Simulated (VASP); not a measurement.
# NiO (Fm-3m) in VASP: notebook

NiO is run at these levels: PBE+U; tasks: single point.

All numbers are computed with VASP 6.6.1; they aren't measurements. Logs are shortened: lines on timing, memory, paths and dates and some standing lists are left out, and cuts for length are marked.

**1. The cell of the first run**

Symmetry: Fm-3m, No. 225, cubic system. Conventional cell: a = 4.268 Å, b = 4.268 Å, c = 4.268 Å, α = 90.00°, β = 90.00°, γ = 90.00°. Within 2.8 Å of Ni (site symmetry m-3m) lie 6 O at 2.13 Å. Within 2.8 Å of O (site symmetry m-3m) lie 6 Ni at 2.13 Å.

**2. Single point, PBE+U**

File INCAR:

```
  ALGO = Normal
  EDIFF = 1E-6
  ENCUT = 520
  GGA = PE
  ISIF = 2
  ISMEAR = 0
  LASPH = T
  LCHARG = F
  LDAU = T
  LDAUJ = 0 0
  LDAUL = 2 -1
  LDAUPRINT = 1
  LDAUTYPE = 2
  LDAUU = 6.2 0
  LMAXMIX = 4
  LREAL = F
  LWAVE = F
  NBANDS = 15
  NELM = 150
  PREC = Accurate
  SIGMA = 0.05
```

File KPOINTS:

```
k-points
0
Gamma
  10 10 10
```

File POSCAR:

```
NiO
1.0
    0.0000000000      2.1338354365      2.1338354365
    2.1338354365      0.0000000000      2.1338354365
    2.1338354365      2.1338354365      0.0000000000
Ni O
1 1
Direct
    0.0000000000      0.0000000000      0.0000000000
    0.5000000000      0.5000000000      0.5000000000
```

Potentials or basis: VASP PAW PBE potentials, release 64 (Ni, O).

Started as:

```
$ cat potpaw_PBE.64/Ni/POTCAR potpaw_PBE.64/O/POTCAR > POTCAR
$ mpirun -np 1 vasp_std > vasp.out
```

OUTCAR:

```text
EDIFF = 1E-6
   ENCUT = 520
   GGA = PE
   ISIF = 2
   ISMEAR = 0
   LASPH = T
   LREAL = F
   NELM = 150
   PREC = Accurate

 ion  position               nearest neighbor table
   1  0.000  0.000  0.000-   2 2.13   2 2.13   2 2.13   2 2.13   2 2.13   2 2.13
   2  0.500  0.500  0.500-   1 2.13   1 2.13   1 2.13   1 2.13   1 2.13   1 2.13

  LATTYP: Found a face centered cubic cell.
 ALAT       =     4.2676708730

  Lattice vectors:

 A1 = (   0.0000000000,   2.1338354365,   2.1338354365)
 A2 = (   2.1338354365,   0.0000000000,   2.1338354365)
 A3 = (   2.1338354365,   2.1338354365,   0.0000000000)

Analysis of symmetry for initial positions (statically):
=====================================================================
 Subroutine PRICEL returns:
 Original cell was already a primitive cell.

 Routine SETGRP: Setting up the symmetry group for a
 face centered cubic supercell.

 Subroutine GETGRP returns: Found 48 space group operations
 (whereof 48 operations were pure point group operations)
 out of a pool of 48 trial point group operations.

The static configuration has the point symmetry O_h .

Analysis of symmetry for dynamics (positions and initial velocities):
=====================================================================
 Subroutine PRICEL returns:
 Original cell was already a primitive cell.

 Routine SETGRP: Setting up the symmetry group for a
 face centered cubic supercell.

 Subroutine GETGRP returns: Found 48 space group operations
 (whereof 48 operations were pure point group operations)
 out of a pool of 48 trial point group operations.

The dynamic configuration has the point symmetry O_h .

 Subroutine INISYM returns: Found 48 space group operations
 (whereof 48 operations are pure point group operations),
 and found     1 'primitive' translations

----------------------------------------------------------------------------------------

                                     Primitive cell

  volume of cell :      19.4318

  direct lattice vectors                    reciprocal lattice vectors
[... 148 lines left out ...]
 -0.0000 -0.0000 -0.0000 -0.0000  0.6648

 occupancies and eigenvectors

  o =  0.6648  v =  0.0000 -0.0000 -0.0912  0.0000  0.9958  0.0000  0.0000  0.0000  0.0000  0.0000      0.0000  0.0000  0.0000  0.0000  0.0000  0.0000  0.0000  0.0000  0.0000  0.0000
  o =  0.6648  v =  0.0000  0.0000  0.0000  0.0000  0.0000  0.0000 -0.0000 -0.0912  0.0000  0.9958      0.0000  0.0000  0.0000  0.0000  0.0000  0.0000  0.0000  0.0000  0.0000  0.0000
  o =  0.6648  v =  0.0000 -0.0000 -0.9958 -0.0000 -0.0912  0.0000  0.0000  0.0000  0.0000  0.0000      0.0000  0.0000  0.0000  0.0000  0.0000  0.0000  0.0000  0.0000  0.0000  0.0000
  o =  0.6648  v =  0.0000  0.0000  0.0000  0.0000  0.0000  0.0000 -0.0000 -0.9958 -0.0000 -0.0912      0.0000  0.0000  0.0000  0.0000  0.0000  0.0000  0.0000  0.0000  0.0000  0.0000
  o =  0.9752  v =  0.0000  0.0000  0.0000  0.0000  0.0000  0.0000  0.0337  0.0000  0.9994 -0.0000      0.0000  0.0000  0.0000  0.0000  0.0000  0.0000  0.0000  0.0000  0.0000  0.0000
  o =  0.9752  v =  0.0000  0.0337  0.0000  0.9994 -0.0000  0.0000  0.0000  0.0000  0.0000  0.0000      0.0000  0.0000  0.0000  0.0000  0.0000  0.0000  0.0000  0.0000  0.0000  0.0000
  o =  0.9752  v =  0.0000 -0.9994  0.0000  0.0337 -0.0000  0.0000  0.0000  0.0000  0.0000  0.0000      0.0000  0.0000  0.0000  0.0000  0.0000  0.0000  0.0000  0.0000  0.0000  0.0000
  o =  0.9752  v =  0.0000  0.0000  0.0000  0.0000  0.0000  0.0000 -0.9994  0.0000  0.0337 -0.0000      0.0000  0.0000  0.0000  0.0000  0.0000  0.0000  0.0000  0.0000  0.0000  0.0000
  o =  0.9752  v =  1.0000  0.0000  0.0000  0.0000  0.0000  0.0000  0.0000  0.0000  0.0000  0.0000      0.0000  0.0000  0.0000  0.0000  0.0000  0.0000  0.0000  0.0000  0.0000  0.0000
  o =  0.9752  v =  0.0000  0.0000  0.0000  0.0000  0.0000  1.0000  0.0000  0.0000  0.0000  0.0000      0.0000  0.0000  0.0000  0.0000  0.0000  0.0000  0.0000  0.0000  0.0000  0.0000

 number of electron      16.0000009 magnetization

 Free energy of the ion-electron system (eV)
  ---------------------------------------------------
  ext. energy  EPLUGINS =         0.00000000
  ---------------------------------------------------
  free energy    TOTEN  =        -7.88460820 eV

  energy without entropy =       -7.88270098  energy(sigma->0) =       -7.88365459

 E-fermi :   6.3793     XC(G=0): -12.2433

 val. band max:        6.3693015823   @ k =  -0.4000   0.4000   0.1000
 cond. band min:       6.4009810093   @ k =   0.3000   0.2000   0.0000
 fundamental gap:      0.0316794270
 Fermi energy:         6.3793362004

 k-point     1 :       0.0000    0.0000    0.0000
  band No.  band energies     occupation
      1     -13.1030      2.00000
      2       2.8726      2.00000
      3       2.8726      2.00000
      4       2.8726      2.00000
      5       3.8728      2.00000
      6       3.8728      2.00000
      7       3.8729      2.00000
      8       4.9748      2.00000
      9       4.9749      2.00000
     10       8.2881      0.00000
     11      23.8956      0.00000
     12      23.8956      0.00000
     13      23.8956      0.00000
     14      24.6787      0.00000
[... 401 lines left out ...]
      2       0.2883      2.00000
      3       1.8645      2.00000
      4       2.3465      2.00000
      5       2.8216      2.00000
      6       4.0028      2.00000
      7       4.0712      2.00000
      8       5.5651      2.00000
      9       6.2199      1.99999
     10      13.2515      0.00000
     11      17.5035      0.00000
     12      18.1516      0.00000
     13      22.6194      0.00000
     14      23.1904      0.00000
     15      33.8229      0.00000

 [... further k-points ...]
[... 5 lines left out ...]
  --------------------------------------------------------------------------------------
  -------------------------------------------------------------------------------------
  Total       -2.4415674     -2.4415674     -2.4415674      0.0000000      0.0000000     -0.0000000
  in kB     -201.3105506   -201.3105506   -201.3105506      0.0000000      0.0000000     -0.0000000
  external PRESSURE =    -201.3105506 kB  Pullay stress =       0.0000000 kB

 VOLUME and BASIS-vectors are now :
 -----------------------------------------------------------------------------
  energy-cutoff  :      520.00
  volume of cell :       19.43
      direct lattice vectors                 reciprocal lattice vectors
     0.000000000  2.133835437  2.133835437    -0.234319850  0.234319850  0.234319850
     2.133835437  0.000000000  2.133835437     0.234319850 -0.234319850  0.234319850
     2.133835437  2.133835437  0.000000000     0.234319850  0.234319850 -0.234319850

 POSITION                                       TOTAL-FORCE (eV/Angst)
 -----------------------------------------------------------------------------------
      0.00000      0.00000      0.00000         0.000000     -0.000000      0.000000
      2.13384      2.13384      2.13384         0.000000      0.000000      0.000000
 -----------------------------------------------------------------------------------
    total drift:                                0.000000     -0.000000     -0.000000

  FREE ENERGIE OF THE ION-ELECTRON SYSTEM (eV)
  ---------------------------------------------------
  free  energy   TOTEN  =        -7.8846081975 eV

  energy  without entropy=       -7.8827009841  energy(sigma->0) =       -7.88365459
```

stdout:

```text
POSCAR found type information on POSCAR NiO
 POSCAR found :  2 types and       2 ions
 scaLAPACK will be used
 LDA part: xc-table for (Slater+PW92), standard interpolation
 POSCAR, INCAR and KPOINTS ok, starting setup
 FFT: planning ... GRIDC
 FFT: planning ... GRID_SOFT
 FFT: planning ... GRID
 WAVECAR not read
 entering main loop
```

It took 8.5 s on 1 thread of Intel Xeon Platinum 8488C (Sapphire Rapids), shared host; peak memory 0.14 GiB.

Results:

```yaml
Free_energy: -7.8846 eV
Pressure: -20.1 GPa
Band_gap_on_the_k_mesh: zero (band 8 reaches 7.64 eV, above the bottom of band 9 at 4.97 eV)
```

Eigenvalues of the final occupation matrices:
| site | spin | trace | eigenvalues |
| --- | --- | --- | --- |
| site 1 d | 1 | 4.26 | 0.66 0.66 0.98 0.98 0.98 |
| site 1 d | 2 | 4.26 | 0.66 0.66 0.98 0.98 0.98 |

Caveat: the run has no spin polarisation; U without spin polarisation on a metal has little footing. Spin polarisation is off, so any magnetic state and its effect on volume and gap are missing.

**3. Single point, PBE+U**

INCAR: that of step 2 with these lines changed.

```diff
@@ -2,4 +2,5 @@
   EDIFF = 1E-6
-  ENCUT = 520
+  ENCUT = 600
   GGA = PE
+  GGA_COMPAT = F
   ISIF = 2
@@ -17,4 +18,4 @@
   LWAVE = F
-  NBANDS = 15
-  NELM = 150
+  NBANDS = 19
+  NELM = 200
   PREC = Accurate
```

KPOINTS is that of step 2.

POSCAR is that of step 2.

Potentials or basis: VASP PAW PBE potentials, release 64 (Ni_sv_GW, O).

Started as:

```
$ cat potpaw_PBE.64/Ni_sv_GW/POTCAR potpaw_PBE.64/O/POTCAR > POTCAR
$ mpirun -np 1 vasp_std > vasp.out
```

Wall time 23 s (1 thread of AMD EPYC 7R13 (Zen 3), shared host); peak memory 0.13 GiB.

It converged, with:

```yaml
Free_energy: -7.8683 eV
Pressure: -15.3 GPa
Band_gap_on_the_k_mesh: zero (band 12 reaches 7.26 eV, above the bottom of band 13 at 4.70 eV)
```

Levels at points of the mesh, in eV from the Fermi level:
```tsv
k point	band 8	band 9	band 10	band 11	band 12	band 13	band 14	band 15	band 16	band 17
(0.00, 0.00, 0.00)	-3.43	-2.84	-2.84	-2.84	-1.32	-1.32	1.41	17.67	18.17	18.17
(0.50, 0.00, 0.00)	-5.09	-2.63	-2.63	-2.20	1.24	1.24	5.64	9.52	13.94	13.94
(0.50, 0.50, 0.00)	-4.01	-4.01	-2.57	-2.57	-0.96	-0.55	6.19	10.23	11.76	16.14
```

Eigenvalues of the final occupation matrices:
```
    site  spin  trace               eigenvalues
site 1 d     1   3.97  0.60 0.60 0.93 0.93 0.93
site 1 d     2   3.97  0.60 0.60 0.93 0.93 0.93
```

Caveat: the run has no spin polarisation; U without spin polarisation on a metal has little footing. Spin polarisation is off, so any magnetic state and its effect on volume and gap are missing.
